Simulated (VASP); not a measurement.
# Al3N (Pmmn) in VASP: single point with PBE

Aim: the single point of Al3N with PBE.

Everything below comes from runs of VASP 6.6.1. Logs are shortened: lines on timing, memory, paths and dates and some standing lists are left out, and cuts for length are marked.

### 1 The cell of the first run

The typed cell holds 8 atoms: a = 5.215 Å, b = 5.224 Å, c = 4.821 Å, α = 90.00°, β = 90.00°, γ = 90.00°.

The cell was generated, and may not be a known phase.

### 2 Single point, PBE

File INCAR:

```
SYSTEM = Al3N
ALGO = Normal
EDIFF = 1E-6
ENCUT = 600
GGA = PE
GGA_COMPAT = .FALSE.
ISIF = 2
ISMEAR = 0
LASPH = .TRUE.
LCHARG = .FALSE.
LREAL = .FALSE.
LWAVE = .FALSE.
NBANDS = 24
NELM = 120
PREC = Accurate
SIGMA = 0.2
```

File KPOINTS:

```
k-points
0
G
  4 4 3
  0 0 0
```

File POSCAR:

```
Al3N
1.0
    5.2147898991      0.0000000000      0.0000000000
    0.0000000000      5.2243745109      0.0000000000
    0.0000000000      0.0000000000      4.8206252292
Al N
6 2
Direct
    0.2500000000      0.7500000000      0.5000000000
    0.7500000000      0.2500000000      0.5000000000
    0.7500000000      0.7500000000      0.5000000000
    0.2500000000      0.2500000000      0.5000000000
    0.0000000000      0.5000000000      0.0852800045
    0.5000000000      0.0000000000      0.9147199955
    0.0000000000      0.5000000000      0.7030345732
    0.5000000000      0.0000000000      0.2969654268
```

Potentials or basis: VASP PAW PBE potentials, release 64 (Al, N).

Started as:

```console
$ cat potpaw_PBE.64/Al/POTCAR potpaw_PBE.64/N/POTCAR > POTCAR
$ mpirun -np 1 vasp_std > vasp.out
```

OUTCAR:

```text
SYSTEM = Al3N
   EDIFF = 1E-6
   ENCUT = 600
   GGA = PE
   ISIF = 2
   ISMEAR = 0
   LASPH = .TRUE.
   LREAL = .FALSE.
   NELM = 120
   PREC = Accurate

 ion  position               nearest neighbor table
   1  0.250  0.750  0.500-   7 2.09   8 2.09   3 2.61   3 2.61   4 2.61   4 2.61   5 2.72   6 2.72

   2  0.750  0.250  0.500-   7 2.09   8 2.09   4 2.61   4 2.61   3 2.61   3 2.61   5 2.72   6 2.72

   3  0.750  0.750  0.500-   7 2.09   8 2.09   1 2.61   1 2.61   2 2.61   2 2.61   5 2.72   6 2.72

   4  0.250  0.250  0.500-   7 2.09   8 2.09   2 2.61   2 2.61   1 2.61   1 2.61   5 2.72   6 2.72

   5  0.000  0.500  0.085-   7 1.84   2 2.72   3 2.72   4 2.72   1 2.72
   6  0.500  0.000  0.915-   8 1.84   2 2.72   3 2.72   4 2.72   1 2.72
   7  0.000  0.500  0.703-   5 1.84   2 2.09   3 2.09   4 2.09   1 2.09
   8  0.500  0.000  0.297-   6 1.84   2 2.09   3 2.09   4 2.09   1 2.09

  LATTYP: Found a simple orthorhombic cell.
 ALAT       =     4.8206252292
 B/A-ratio  =     1.0817662961
 C/A-ratio  =     1.0837545469

  Lattice vectors:

 A1 = (   0.0000000000,   0.0000000000,   4.8206252292)
 A2 = (   5.2147898991,   0.0000000000,   0.0000000000)
 A3 = (   0.0000000000,   5.2243745109,   0.0000000000)

Analysis of symmetry for initial positions (statically):
=====================================================================
 Subroutine PRICEL returns:
 Original cell was already a primitive cell.

 Routine SETGRP: Setting up the symmetry group for a
 simple orthorhombic supercell.

 Subroutine GETGRP returns: Found  8 space group operations
 (whereof  4 operations were pure point group operations)
 out of a pool of  8 trial point group operations.

The static configuration has the point symmetry C_2v.
 The point group associated with its full space group is D_2h.

Analysis of symmetry for dynamics (positions and initial velocities):
=====================================================================
 Subroutine PRICEL returns:
 Original cell was already a primitive cell.

 Routine SETGRP: Setting up the symmetry group for a
 simple orthorhombic supercell.

 Subroutine GETGRP returns: Found  8 space group operations
 (whereof  4 operations were pure point group operations)
 out of a pool of  8 trial point group operations.

The dynamic configuration has the point symmetry C_2v.
 The point group associated with its full space group is D_2h.

 Subroutine INISYM returns: Found  8 space group operations
 (whereof  4 operations are pure point group operations),
[... 107 lines left out ...]
   ISIF   =      2    stress and relaxation
   ISYM   =      2    0-nonsym 1-usesym 2-fastsym
   POTIM  = 0.5000    time-step for ionic-motion
   TEBEG  =    0.0;   TEEND  =   0.0 temperature during run
   PSTRESS=    0.0 pullay stress
   NELECT =      28.0000    total number of electrons
   NUPDOWN=      -1.0000    fix difference up-down
   EMIN   =  10.00;   EMAX   =-10.00  energy-range for DOS
   EFERMI =   0.00;   METHOD = LEGACY
   ISMEAR =     0;   SIGMA  =   0.20  broadening in eV -4-tet -1-fermi 0-gaus
   EFERMI_NEDOS =   21; number of points for ismear=-14 and -15
   IALGO  =     38    algorithm
   IMIX   =      4    mixing-type and parameters
     AMIX     =   0.40;   BMIX     =  1.00
     AMIX_MAG =   1.60;   BMIX_MAG =  1.00
  volume/ion in A,a.u.               =      16.42       110.79
  Fermi-wavevector in a.u.,A,eV,Ry     =   0.977994  1.848140 13.013585  0.956471
  Thomas-Fermi vector in A             =   2.108734
   LORBIT       =      0    0 simple, 1 ext, 2 COOP (PROOUT), +10 PAW based schemes
   GGA     = PE    functional components
   LHFCALC =     F    Hartree Fock is set to
   AEXX    =    0.0000 exact exchange contribution
   IVDW    =     0    specifies the selected vdW correction
   LEPSILON=     F    determine dielectric tensor
   LRPA    =     F    only Hartree local field effects (RPA)
 non-spin polarized calculation
 Gauss-broadening in eV      SIGMA  =   0.20
  energy-cutoff  :      600.00
  volume of cell :      131.33
 maximum number of plane-waves:      4399
 NGX is ok and might be reduce to    42

 number of electron      28.0000002 magnetization

 Free energy of the ion-electron system (eV)
  ---------------------------------------------------
  ext. energy  EPLUGINS =         0.00000000
  ---------------------------------------------------
  free energy    TOTEN  =       -39.13269442 eV

  energy without entropy =      -39.08447997  energy(sigma->0) =      -39.10858720

 E-fermi :   5.8499     XC(G=0):  -9.5308

 val. band max:        5.7780984184   @ k =   0.0000   0.0000   0.0000
 cond. band min:       5.8530165339   @ k =   0.0000   0.2500   0.0000
 fundamental gap:      0.0749181155
 Fermi energy:         5.8499310543

 k-point     1 :       0.0000    0.0000    0.0000
  band No.  band energies     occupation
      1      -9.9304      2.00000
      2      -9.3846      2.00000
      3      -1.4615      2.00000
      4      -0.7384      2.00000
      5      -0.7209      2.00000
      6      -0.1048      2.00000
[... 475 lines left out ...]
     23      11.7442      0.00000
     24      11.7442      0.00000

------------------------ aborting loop because EDIFF is reached ----------------------------------------

  FORCE on cell =-STRESS in cart. coord.  units (eV):
  Direction    XX          YY          ZZ          XY          YZ          ZX
  --------------------------------------------------------------------------------------
  -------------------------------------------------------------------------------------
  Total        0.2348443      0.0286258     -0.0661905      0.0000000      0.0000000      0.0000000
  in kB        2.8649441      0.3492157     -0.8074804      0.0000000      0.0000000      0.0000000
  external PRESSURE =       0.8022264 kB  Pullay stress =       0.0000000 kB

 VOLUME and BASIS-vectors are now :
 -----------------------------------------------------------------------------
  energy-cutoff  :      600.00
  volume of cell :      131.33
      direct lattice vectors                 reciprocal lattice vectors
     5.214789899  0.000000000  0.000000000     0.191762280  0.000000000  0.000000000
     0.000000000  5.224374511  0.000000000     0.000000000  0.191410474  0.000000000
     0.000000000  0.000000000  4.820625229     0.000000000  0.000000000  0.207441971

 POSITION                                       TOTAL-FORCE (eV/Angst)
 -----------------------------------------------------------------------------------
      1.30370      3.91828      2.41031         0.000000     -0.000000      0.000000
      3.91109      1.30609      2.41031         0.000000     -0.000000      0.000000
      3.91109      3.91828      2.41031         0.000000      0.000000     -0.000000
      1.30370      1.30609      2.41031        -0.000000      0.000000      0.000000
      0.00000      2.61219      0.41110        -0.000000      0.000000     -0.015005
      2.60739      0.00000      4.40952        -0.000000      0.000000      0.015005
      0.00000      2.61219      3.38907        -0.000000      0.000000      0.020274
      2.60739      0.00000      1.43156        -0.000000      0.000000     -0.020274
 -----------------------------------------------------------------------------------
    total drift:                               -0.000000      0.000000     -0.000000

  FREE ENERGIE OF THE ION-ELECTRON SYSTEM (eV)
  ---------------------------------------------------
  free  energy   TOTEN  =       -39.1326944237 eV

  energy  without entropy=      -39.0844799747  energy(sigma->0) =      -39.10858720
```

It took 66 s on 1 thread of Intel Xeon (Emerald Rapids), shared host; peak memory 0.26 GiB.

Results:

```
Free energy            : -39.1327 eV
Pressure               : 0.1 GPa
Largest force          : 0.020 eV/Å
Band gap on the k mesh : zero (bands 14 and 15 overlap by 0.68 eV)
```

Forces on the atoms (eV/Å):
```
Al   0.000  0.000  0.000
Al   0.000  0.000  0.000
Al   0.000  0.000  0.000
Al   0.000  0.000  0.000
Al   0.000  0.000 -0.015
Al   0.000  0.000  0.015
N    0.000  0.000  0.020
N    0.000  0.000 -0.020
```

Stress tensor (GPa, compression positive):
```
 0.29  0.00  0.00
 0.00  0.03  0.00
 0.00  0.00 -0.08
```

Caveat: the k points lie up to 0.43 Å⁻¹ apart, too coarse for converged energies and pressures of a metal; semilocal functionals underestimate gaps, and a narrow one can read as zero.

The gap in the log of VASP goes by the Fermi energy; the results here count the filled bands.